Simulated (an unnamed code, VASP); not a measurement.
# CsI: VASP beside the unnamed code

```
CELL_PARAMETERS angstrom
4.56670 0.00000 0.00000
0.00000 4.56670 0.00000
0.00000 0.00000 4.56670
ATOMIC_POSITIONS crystal
Cs 0.05467 0.99066 0.06055
I 0.50000 0.50000 0.50000
```

Change from the starting cell: one atom moved.

Alike in both runs: task single point; functional PBEsol; k mesh 6 × 6 × 6; occupations gaussian, width 0.02 eV; no spin polarisation.

|  | VASP | unnamed code |
| --- | --- | --- |
| version | VASP 6.6.1 | unnamed code |
| potentials or method | VASP PAW PBE potentials, release 64 (Cs_sv, I), cutoff 500 eV | scalar-relativistic, plane waves, PAW |
| valence electrons in the cell | 16 | 26 |

```csv
,VASP,unnamed code,unnamed code less VASP
gap on the k mesh at the Fermi level (eV),3.76,3.77,+0.013
least direct gap on the mesh (eV),3.81,3.82,+0.010
pressure (GPa),0.0,0.0,-0.01
"traceless stress, the component that is largest in VASP (GPa)",0.47,0.46,-0.009
rms of the force components (eV/Å),0.176,0.173,-0.0039
```

VASP's potentials were made for PBE, not for PBEsol. Atom by atom the forces differ by 0.004 eV/Å (rms over components). VASP's potentials hold 16 valence electrons a cell and the unnamed code's 26, so a difference there can come from the potentials and not from the codes.

Spin-orbit coupling is off throughout.

Run times:

- unnamed code: 27 s of wall time on 1 thread (processor not recorded), started by `dft run input.yaml --threads 1 --pin off --max-ram 1331MiB --backend cpu --events-out ev --progress --plain --runs-dir out`.

Each run was timed once on a host shared with other jobs, which can slow it. A run may also have computed things that aren't shown. The unnamed code was a development build. These times show the scale of the cost.
